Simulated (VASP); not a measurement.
# C in VASP: single point with PBEsol

Aim: the single point of C with PBEsol.

All numbers are computed with VASP 6.6.1; they aren't measurements. Logs are shortened: lines on timing, memory, paths and dates and some standing lists are left out, and cuts for length are marked.

### Step 1. The cell of the first run

The cell holds a slab with vacuum, 32 atoms: a = 9.864 Å, b = 9.864 Å, c = 11.000 Å, α = 90.00°, β = 90.00°, γ = 120.00°.

### Step 2. Single point, PBEsol

INCAR

```
PREC = Accurate
ENCUT = 520
EDIFF = 1E-6
ISMEAR = -1
SIGMA = 0.002
LREAL = Auto
LASPH = True
NELM = 120
ALGO = Normal
ISIF = 2
LWAVE = False
LCHARG = False
GGA = PS
NBANDS = 86
GGA_COMPAT = False
NELMDL = -8
```

KPOINTS

```
Automatic mesh
0
Gamma
  1 1 1
```

POSCAR

```
C
1.0
    9.8640000000      0.0000000000      0.0000000000
   -4.9320000000      8.5424750000      0.0000000000
    0.0000000000      0.0000000000     11.0000000000
C
32
Direct
   -0.0121559736     -0.0091659619      0.0867545455
    0.1588340371      0.0739130053      0.0895545455
   -0.0016071443      0.2469073658      0.0883272727
    0.1627922945      0.3295180846      0.0978545455
    0.0045838846      0.5038352468      0.0758272727
    0.1688948513      0.5844442038      0.0763363636
   -0.0026087484      0.7530955607      0.0913454545
    0.1651838989      0.8297595252      0.0929909091
    0.2475799895      0.0005736043      0.0967727273
    0.4184474751      0.0823531822      0.1127545455
    0.2466254956      0.2420141704      0.0985727273
    0.4134189890      0.3266149447      0.1044181818
    0.2485049035      0.4991995879      0.0867090909
    0.4141961594      0.5786964551      0.0772454545
    0.2538288023      0.7530955607      0.0903818182
    0.4147529607      0.8327094899      0.0965818182
    0.5013204150     -0.0006438415      0.1097818182
    0.6662112593      0.0812059737      0.0943000000
    0.4963728670      0.2452802028      0.1107545455
    0.6705116610      0.3394215377      0.0934909091
    0.4894751473      0.4896356150      0.0969727273
    0.6629808449      0.5778067832      0.0935000000
    0.4950888723      0.7438476554      0.0839181818
    0.6608574873      0.8279801814      0.0908636364
    0.7469638673     -0.0037811056      0.0953727273
    0.9120750285      0.0781038282      0.0931545455
    0.7504818812      0.2507001776      0.0839272727
    0.9212885777      0.3378529056      0.0746909091
    0.7524787333      0.5028285128      0.0954545455
    0.9202209545      0.5854743502      0.0918181818
    0.7429223308      0.7413191142      0.0832818182
    0.9090988173      0.8276055827      0.0813636364
```

Potentials or basis: VASP PAW PBE potentials, release 64 (C).

Started as:

```
cat potpaw_PBE.64/C/POTCAR > POTCAR
mpirun -np 1 vasp_gam > vasp.out
```

OUTCAR:

```text
PREC = Accurate
   ENCUT = 520
   EDIFF = 1E-6
   ISMEAR = -1
   LREAL = Auto
   LASPH = True
   NELM = 120
   ISIF = 2
   GGA = PS
   NELMDL = -8

 ion  position               nearest neighbor table
   1  0.988  0.991  0.087-  26 1.40  32 1.40   2 1.46
   2  0.159  0.074  0.090-   9 1.39  11 1.44   1 1.46
   3  0.998  0.247  0.088-   4 1.41  26 1.44  28 1.44
   4  0.163  0.330  0.098-   3 1.41  13 1.45  11 1.46
   5  0.005  0.504  0.076-   6 1.40  28 1.42  30 1.43
   6  0.169  0.584  0.076-   5 1.40  13 1.41  15 1.45
[... 24 lines left out ...]
  31  0.743  0.741  0.083-  22 1.40  32 1.42  24 1.44
  32  0.909  0.828  0.081-   1 1.40   7 1.40  31 1.42

  LATTYP: Found a hexagonal cell.
 ALAT       =     9.8640000000
 C/A-ratio  =     1.1151662612

  Lattice vectors:

 A1 = (   9.8640000000,   0.0000000000,   0.0000000000)
 A2 = (  -4.9320000000,   8.5424750000,   0.0000000000)
 A3 = (   0.0000000000,   0.0000000000,  11.0000000000)

Analysis of symmetry for initial positions (statically):
=====================================================================
 Subroutine PRICEL returns:
 Original cell was already a primitive cell.

 Routine SETGRP: Setting up the symmetry group for a
 hexagonal supercell.

 Subroutine GETGRP returns: Found  1 space group operations
 (whereof  1 operations were pure point group operations)
 out of a pool of 24 trial point group operations.

The static configuration has the point symmetry C_1 .

Analysis of symmetry for dynamics (positions and initial velocities):
=====================================================================
 Subroutine PRICEL returns:
 Original cell was already a primitive cell.

 Routine SETGRP: Setting up the symmetry group for a
 hexagonal supercell.

 Subroutine GETGRP returns: Found  1 space group operations
 (whereof  1 operations were pure point group operations)
 out of a pool of 24 trial point group operations.

The dynamic configuration has the point symmetry C_1 .

 Subroutine INISYM returns: Found  1 space group operations
 (whereof  1 operations are pure point group operations),
 and found     1 'primitive' translations

----------------------------------------------------------------------------------------

                                     Primitive cell

  volume of cell :     926.8927

  direct lattice vectors                    reciprocal lattice vectors
     9.864000000  0.000000000  0.000000000     0.101378751  0.058531046  0.000000000
    -4.932000000  8.542475000  0.000000000     0.000000000  0.117062093  0.000000000
     0.000000000  0.000000000 11.000000000     0.000000000  0.000000000  0.090909091

  length of vectors
     9.864000000  9.864000361 11.000000000     0.117062097  0.117062093  0.090909091

  position of ions in fractional coordinates (direct lattice)
     0.987844026  0.990834038  0.086754545
     0.158834037  0.073913005  0.089554546
     0.998392856  0.246907366  0.088327273
     0.162792295  0.329518085  0.097854545
     0.004583885  0.503835247  0.075827273
     0.168894851  0.584444204  0.076336364
[... 24 lines left out ...]
     0.742922331  0.741319114  0.083281818
     0.909098817  0.827605583  0.081363636

  ion indices of the primitive-cell ions
   primitive index   ion index
                 1           1
                 2           2
                 3           3
                 4           4
                 5           5
                 6           6
[... 24 lines left out ...]
                31          31
                32          32

----------------------------------------------------------------------------------------

 KPOINTS: Automatic mesh

Automatic generation of k-mesh.
 Grid dimensions read from file:
 generate k-points for:    1    1    1

 Generating k-lattice:

  Cartesian coordinates                     Fractional coordinates (reciprocal lattice)
     0.101378751  0.058531046  0.000000000     1.000000000 -0.000000000  0.000000000
     0.000000000  0.117062093  0.000000000     0.000000000  1.000000000  0.000000000
     0.000000000  0.000000000  0.090909091     0.000000000  0.000000000  1.000000000

  Length of vectors
     0.117062097  0.117062093  0.090909091

  Shift w.r.t. Gamma in fractional coordinates (k-lattice)
     0.000000000  0.000000000  0.000000000

 Subroutine IBZKPT returns following result:
 ===========================================

 Found      1 irreducible k-points:

 Following reciprocal coordinates:
            Coordinates               Weight
  0.000000  0.000000  0.000000      1.000000
   k-points           NKPTS =      1   k-points in BZ     NKDIM =      1   number of bands    NBANDS=     86
   number of dos      NEDOS =    301   number of ions     NIONS =     32
   total plane-waves  NPLWV = 537600
   dimension x,y,z NGX =    80 NGY =   80 NGZ =   84
   dimension x,y,z NGXF=   160 NGYF=  160 NGZF=  168
   ions per type =              32
   NGX,Y,Z   is equivalent  to a cutoff of  13.48, 13.48, 12.70 a.u.
   NGXF,Y,Z  is equivalent  to a cutoff of  26.97, 26.97, 25.39 a.u.
 SYSTEM =  unknown system
   PREC   = accura    normal or accurate (medium, high low for compatibility)
   ISTART =      0    job   : 0-new  1-cont  2-samecut
   ICHARG =      2    charge: 1-file 2-atom 10-const
   ISPIN  =      1    spin polarized calculation?
   LNONCOLLINEAR =      F non collinear calculations
   LSORBIT =      F    spin-orbit coupling
   LASPH  =      T    aspherical Exc in radial PAW
   ENCUT  =  520.0 eV  38.22 Ry    6.18 a.u.  18.34 18.34 20.45*2*pi/ulx,y,z
   NELM   =    120;   NELMIN=  2; NELMDL= -8     # of ELM steps
   EDIFF  = 0.1E-05   stopping-criterion for ELM
   LREAL  =      T    real-space projection
   EDIFFG = 0.1E-04   stopping-criterion for IOM
   NSW    =      0    number of steps for IOM
   IBRION =     -1    ionic relax: 0-MD 1-quasi-New 2-CG
   NFREE  =      0    steps in history (QN), initial steepest desc. (CG)
   ISIF   =      2    stress and relaxation
   ISYM   =      2    0-nonsym 1-usesym 2-fastsym
   POTIM  = 0.5000    time-step for ionic-motion
   TEBEG  =    0.0;   TEEND  =   0.0 temperature during run
   PSTRESS=    0.0 pullay stress
   NELECT =     128.0000    total number of electrons
   NUPDOWN=      -1.0000    fix difference up-down
   EMIN   =  10.00;   EMAX   =-10.00  energy-range for DOS
   EFERMI =   0.00;   METHOD = LEGACY
   ISMEAR =    -1;   SIGMA  =   0.00  broadening in eV -4-tet -1-fermi 0-gaus
   EFERMI_NEDOS =   21; number of points for ismear=-14 and -15
   IALGO  =     38    algorithm
   IMIX   =      4    mixing-type and parameters
     AMIX     =   0.40;   BMIX     =  1.00
     AMIX_MAG =   1.60;   BMIX_MAG =  1.00
  volume/ion in A,a.u.               =      28.97       195.47
  Fermi-wavevector in a.u.,A,eV,Ry     =   0.846191  1.599069  9.742302  0.716039
  Thomas-Fermi vector in A             =   1.961499
   LORBIT       =      0    0 simple, 1 ext, 2 COOP (PROOUT), +10 PAW based schemes
   GGA     = PS    functional components
   LHFCALC =     F    Hartree Fock is set to
   AEXX    =    0.0000 exact exchange contribution
   IVDW    =     0    specifies the selected vdW correction
   LEPSILON=     F    determine dielectric tensor
   LRPA    =     F    only Hartree local field effects (RPA)
 non-spin polarized calculation
  energy-cutoff  :      520.00
  volume of cell :      926.89
 maximum number of plane-waves:     12471
 NGX is ok and might be reduce to    80

 number of electron     127.9999999 magnetization

 Free energy of the ion-electron system (eV)
  ---------------------------------------------------
  ext. energy  EPLUGINS =         0.00000000
  ---------------------------------------------------
  free energy    TOTEN  =      -307.50110202 eV

  energy without entropy =     -307.50110202  energy(sigma->0) =     -307.50110202

 E-fermi :  -3.6992     XC(G=0):  -3.8891

 val. band max:       -3.8063169584   @ k =   0.0000   0.0000   0.0000
 cond. band min:      -0.0429105692   @ k =   0.0000   0.0000   0.0000
 fundamental gap:      3.7634063892
 Fermi energy:        -3.6992079245

 k-point     1 :       0.0000    0.0000    0.0000
  band No.  band energies     occupation
      1     -21.0517      2.00000
      2     -19.7378      2.00000
      3     -19.6261      2.00000
      4     -19.6093      2.00000
      5     -19.5511      2.00000
      6     -19.5152      2.00000
[... 68 lines left out ...]
     75       3.0774      0.00000
     76       3.7032      0.00000
 [bands above 76 left out]

------------------------ aborting loop because EDIFF is reached ----------------------------------------

  FORCE on cell =-STRESS in cart. coord.  units (eV):
  Direction    XX          YY          ZZ          XY          YZ          ZX
  --------------------------------------------------------------------------------------
  -------------------------------------------------------------------------------------
  Total       -7.3473743     -7.8174069     -1.6058046     -1.2658303      0.2689977      0.4675355
  in kB      -12.7002796    -13.5127529     -2.7757083     -2.1880468      0.4649751      0.8081569
  external PRESSURE =      -9.6629136 kB  Pullay stress =       0.0000000 kB

 VOLUME and BASIS-vectors are now :
 -----------------------------------------------------------------------------
  energy-cutoff  :      520.00
  volume of cell :      926.89
      direct lattice vectors                 reciprocal lattice vectors
     9.864000000  0.000000000  0.000000000     0.101378751  0.058531046  0.000000000
    -4.932000000  8.542475000  0.000000000     0.000000000  0.117062093  0.000000000
     0.000000000  0.000000000 11.000000000     0.000000000  0.000000000  0.090909091

 POSITION                                       TOTAL-FORCE (eV/Angst)
 -----------------------------------------------------------------------------------
      4.85730      8.46417      0.95430         2.118398      1.409615     -0.067565
      1.20220      0.63140      0.98510        -0.830261      1.593929      0.615831
      8.63040      2.10920      0.97160        -0.543282      0.377869     -0.021727
     -0.01940      2.81490      1.07640         1.336333      0.192099     -0.949222
     -2.43970      4.30400      0.83410        -0.768629     -0.308662      0.586766
     -1.21650      4.99260      0.83970         0.338427      0.733476      0.930718
[... 24 lines left out ...]
      3.67200      6.33270      0.91610        -0.719277      1.074742      0.611210
      4.88560      7.06980      0.89500        -0.413457      0.018476      0.751961
 -----------------------------------------------------------------------------------
    total drift:                               -0.016375      0.060119     -0.007408

  FREE ENERGIE OF THE ION-ELECTRON SYSTEM (eV)
  ---------------------------------------------------
  free  energy   TOTEN  =      -307.5011020212 eV

  energy  without entropy=     -307.5011020212  energy(sigma->0) =     -307.50110202
```

It took 3.9 min on 1 thread of Intel Xeon 8481C, shared host; peak memory 0.89 GiB.

What came out:

```
Free energy   : -307.5011 eV
Largest force : 3.508 eV/Å
```

Forces in eV/Å, atoms in the order of the input:
```
C    2.118  1.410 -0.068
C   -0.830  1.594  0.616
C   -0.543  0.378 -0.022
C    1.336  0.192 -0.949
C   -0.769 -0.309  0.587
C    0.338  0.733  0.931
C    2.224 -1.905 -0.507
C   -0.927  2.321  0.045
C    1.952 -2.161  0.468
C   -1.613 -0.727 -0.740
C   -1.584  0.370  0.136
C   -1.321 -0.780  0.067
C    0.114 -1.185 -0.719
C   -0.506 -0.719  1.601
C   -1.666 -1.938 -0.376
C    1.910  0.193 -0.057
C   -0.127 -0.451 -0.853
C   -0.268  1.034  0.546
C    2.243  2.208 -0.882
C   -0.435 -3.396  0.764
C    2.381  2.325 -0.895
C   -1.587 -0.397  0.029
C   -0.042  1.429  0.360
C    0.556 -0.110 -0.565
C   -0.335 -0.475 -0.433
C   -0.556  0.745 -0.456
C    0.319  0.738  0.263
C   -0.777 -2.087  0.825
C    0.508 -0.407 -0.285
C   -0.983  0.285 -0.794
C   -0.719  1.075  0.611
C   -0.413  0.018  0.752
```

Caveat: the k points lie up to 0.74 Å⁻¹ apart; there is no dipole correction, which matters where the two faces differ; the PAW data sets were made with another functional, which shifts forces and pressure a little.
